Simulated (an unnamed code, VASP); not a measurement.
Two plane-wave programs on NaSrI3

POSCAR

```
NaSrI3
1.0
    6.5576309766      0.0000000000      0.0000000000
    0.0000000000      6.5576309766      0.0000000000
    0.0000000000      0.0000000000      6.3606739236
Na Sr I
1 1 3
Direct
    0.0000000000      0.0000000000      0.0000000000
    0.5000000000      0.5000000000      0.5000000000
    0.5000000000      0.5000000000      0.0000000000
    0.5000000000      0.0000000000      0.5000000000
    0.0000000000      0.5000000000      0.5000000000
```

INCAR.step1

```
PREC = Accurate ; ENCUT = 520
ISMEAR = 0 ; SIGMA = 0.01
LREAL = False ; LASPH = True
NELM = 80 ; NBANDS = 27
GGA = PE ; ALGO = Normal
EDIFF = 1E-4 ; LWAVE = True
LCHARG = False
```

File INCAR.step2:

```
PREC = Accurate ; ENCUT = 520
EDIFF = 1E-6 ; ISMEAR = 0
SIGMA = 0.01 ; LREAL = False
LASPH = True ; NELM = 80
ALGO = Normal ; ISIF = 2
LWAVE = False ; LCHARG = False
METAGGA = R2SCAN ; LMIXTAU = True
NBANDS = 27 ; ISTART = 1
```

The input KPOINTS:

```
regular mesh
0
Gamma
  4 4 4
```

Input for the unnamed code:

```yaml
crystal:
  lattice:
    - [6.5576309766, 0.0, 0.0]
    - [0.0, 6.5576309766, 0.0]
    - [0.0, 0.0, 6.3606739236]
  atoms:
    - { symbol: Na, position: [0.0, 0.0, 0.0] }
    - { symbol: Sr, position: [0.5, 0.5, 0.5] }
    - { symbol: I, position: [0.5, 0.5, 0.0] }
    - { symbol: I, position: [0.5, 0.0, 0.5] }
    - { symbol: I, position: [0.0, 0.5, 0.5] }
kpoints:
  mp_grid: { grid: [4, 4, 4] }
  band_path:
    path: [[0.0, 0.0, 0.0], [0.0, 0.5, 0.0], [0.5, 0.5, 0.0], [0.5, 0.5, 0.5]]
    npoints: 1
hamiltonian:
  xc: r2scan
scf:
  occupations: { method: fixed }
  n_extra_bands: 5
output:
  forces: true
  stress: true
  eigenvalues: true
```

Change from the starting cell: epitaxial_xy strain +2.5%.

Alike in both runs: task single point; functional r2SCAN; k mesh 4 × 4 × 4; no spin polarisation.

|  | VASP | unnamed code |
| --- | --- | --- |
| version | VASP 6.6.1 | unnamed code |
| potentials or method | VASP PAW PBE potentials, release 64 (Na_pv, Sr_sv, I) | plane waves, PAW |
| plane-wave cutoff (eV) | 520 | 500 |
| occupations | gaussian, width 0.01 eV | fixed |
| valence electrons in the cell | 38 | 70 |

|  | VASP | unnamed code | unnamed code less VASP |
| --- | --- | --- | --- |
| gap on the k mesh at the Fermi level (eV) | 3.09 | 3.09 | +0.003 |
| pressure (GPa) | -0.5 | -0.5 | -0.03 |
| traceless stress, the component that is largest in VASP (GPa) | 0.54 | 0.54 | 0.000 |

VASP's potentials were made for PBE, not for r2SCAN. VASP's potentials hold 38 valence electrons a cell and the unnamed code's 70, so a difference there can come from the potentials and not from the codes.

Neither program's run includes spin-orbit coupling.

Run times:

|  | unnamed code | VASP |
| --- | --- | --- |
| wall time | 29 s | not given |
| run on | 2 threads | 1 core |
| processor | not recorded | AMD EPYC 9R45 (Zen 5) |
| launch command | `dft run input.yaml --threads 2 --pin off --max-ram 2211MiB --backend cpu --events-out ev --progress --plain --runs-dir out` | `mpirun -np 1 vasp_std > vasp.out` |

Each time is that of a single run on a host shared with other jobs, which can slow it. A time includes anything else that the run computed. The unnamed code was a development build. These times show the scale of the cost.
